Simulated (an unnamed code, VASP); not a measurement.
# One calculation of C, two programs

The input POSCAR:

```
C
1.0
   -2.4291088834      2.4291088834      2.4291088834
    2.4291088834     -2.4291088834      2.4291088834
    2.4291088834      2.4291088834     -2.4291088834
C
8
Direct
    0.3263709048      0.0096800144     -0.0077469539
    0.6736290952      0.6833091096      0.6658821413
    0.0000000000      0.3177082093     -0.0077469539
    0.0000000000      0.0096800144      0.3333036944
    0.0000000000      0.6822917907      0.0077469539
    0.3263709048      0.3166908904      0.3341178587
    0.6736290952     -0.0096800144      0.0077469539
    0.0000000000     -0.0096800144      0.6666963056
```

INCAR.step1

```
  ALGO = Normal
  EDIFF = 1E-4
  ENCUT = 520
  GGA = PE
  ISMEAR = 0
  LASPH = T
  LCHARG = F
  LREAL = F
  LWAVE = T
  NBANDS = 26
  NELM = 60
  PREC = Accurate
  SIGMA = 0.05
```

File INCAR.step2:

```
  ALGO = Normal
  EDIFF = 1E-7
  ENCUT = 520
  ISIF = 2
  ISMEAR = 0
  ISTART = 1
  LASPH = T
  LCHARG = F
  LMIXTAU = T
  LREAL = F
  LWAVE = F
  METAGGA = R2SCAN
  NBANDS = 26
  NELM = 60
  PREC = Accurate
  SIGMA = 0.05
```

KPOINTS

```
k-points
0
Gamma
  8 8 8
```

Input for the unnamed code:

```yaml
crystal:
  lattice:
    - [-2.4291088834, 2.4291088834, 2.4291088834]
    - [2.4291088834, -2.4291088834, 2.4291088834]
    - [2.4291088834, 2.4291088834, -2.4291088834]
  atoms:
    - { symbol: C, position: [0.3263709048, 0.0096800144, -0.0077469539] }
    - { symbol: C, position: [0.6736290952, 0.6833091096, 0.6658821413] }
    - { symbol: C, position: [0.0, 0.3177082093, -0.0077469539] }
    - { symbol: C, position: [0.0, 0.0096800144, 0.3333036944] }
    - { symbol: C, position: [0.0, 0.6822917907, 0.0077469539] }
    - { symbol: C, position: [0.3263709048, 0.3166908904, 0.3341178587] }
    - { symbol: C, position: [0.6736290952, -0.0096800144, 0.0077469539] }
    - { symbol: C, position: [0.0, -0.0096800144, 0.6666963056] }
basis:
  ecutwfc: 500
kpoints:
  mp_grid: { grid: [8, 8, 8] }
hamiltonian:
  xc: r2scan
scf:
  occupations: { method: gaussian, width: 0.05 }
output:
  forces: true
  stress: true
  eigenvalues: true
```

Change from the starting cell: mode 12 (991.2 1/cm) frozen in, largest displacement -0.060 Å.

Alike in both runs: task single point; functional r2SCAN; k mesh 8 × 8 × 8; occupations gaussian, width 0.05 eV; no spin polarisation.

|  | VASP | unnamed code |
| --- | --- | --- |
| version | VASP 6.6.1 | unnamed code |
| potentials or method | VASP PAW PBE potentials, release 64 (C) | scalar-relativistic, plane waves, PAW |
| plane-wave cutoff (eV) | 520 | 500 |
| valence electrons in the cell | 32 | 32 |

```csv
,VASP,unnamed code,unnamed code less VASP
gap on the k mesh at the Fermi level (eV),2.12,2.13,+0.011
least direct gap on the mesh (eV),3.29,3.32,+0.034
pressure (GPa),1.5,0.7,-0.86
"traceless stress, the component that is largest in VASP (GPa)",-0.94,-0.93,+0.013
rms of the force components (eV/Å),1.263,1.263,+0.0001
```

VASP's potentials were made for PBE, not for r2SCAN. Atom by atom the forces differ by 0.027 eV/Å (rms over components). The functional is the same, so the differences come from potentials, cutoffs and numerics.

Run times:

- unnamed code: 13 s of wall time on 2 threads of an Arm Neoverse V2, started by `dft run input.yaml --threads 2 --pin off --max-ram 5120MiB --backend cpu --events-out ev --progress --plain --runs-dir out`.

Each time is that of a single run on a host shared with other jobs, which can slow it. A run may also have computed things that aren't shown. The unnamed code was a development build. These times show the scale of the cost.
